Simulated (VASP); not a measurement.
Write the native input for VASP 6.6.1 that does the following.

* Task: single point
* Functional: PBE
* Potentials or basis: VASP PAW PBE potentials, release 64 (Co, Sn_d)
* Cutoff: 520 eV
* k mesh: 12 × 12 × 8
* Occupations: gaussian, width 0.1 eV
* Spin: no spin polarisation
* Dipole correction: no
* Further INCAR settings: ALGO = Fast; EDIFF = 1e-06; NBANDS = 44

The structure of CoSn lies in POSCAR:

```
CoSn
1.0
    5.0847216012      0.0000000000      0.0000000000
   -2.5423608006      4.4034980778      0.0000000000
    0.0000000000      0.0000000000      4.3318145807
Co Sn
3 3
Direct
    0.0000000000      0.5000000000      0.0000000000
    0.5000000000      0.5000000000      0.0000000000
    0.5000000000      0.0000000000      0.0000000000
    0.6666666667      0.3333333333      0.5000000000
    0.3333333333      0.6666666667      0.5000000000
    0.0000000000      0.0000000000      0.0000000000
```

This cell differs from its parent crystal: biaxial strain in the a-b plane: -4.0 %.

One way to write it, as run:

INCAR

```
PREC = Accurate
ENCUT = 520
EDIFF = 1E-6
ISMEAR = 0
SIGMA = 0.1
LREAL = F
LASPH = T
NELM = 60
ALGO = Fast
ISIF = 2
LWAVE = F
LCHARG = F
GGA = PE
NBANDS = 44
```

KPOINTS

```
regular mesh
0
Gamma
  12 12 8
```

Potentials or basis: VASP PAW PBE potentials, release 64 (Co, Sn_d).

Launch:

```bash
$ cat potpaw_PBE.64/Co/POTCAR potpaw_PBE.64/Sn_d/POTCAR > POTCAR
$ mpirun -np 1 vasp_std > vasp.out
```

Results of the run:

```
Pressure               : 9.1 GPa
Band gap on the k mesh : zero (an odd number of electrons rules out a gap without spin polarisation)
```

Caveat: the cell differs from its parent crystal (biaxial strain in the a-b plane: -4.0 %); the cell stands under pressure; spin-orbit coupling is left out, which moves the levels of the heavy elements; the run has no spin polarisation.

It took 4.8 min on 1 thread of Intel(R) Xeon(R) 6975P-C (Granite Rapids), with other jobs on the host, peak memory 0.44 GiB.
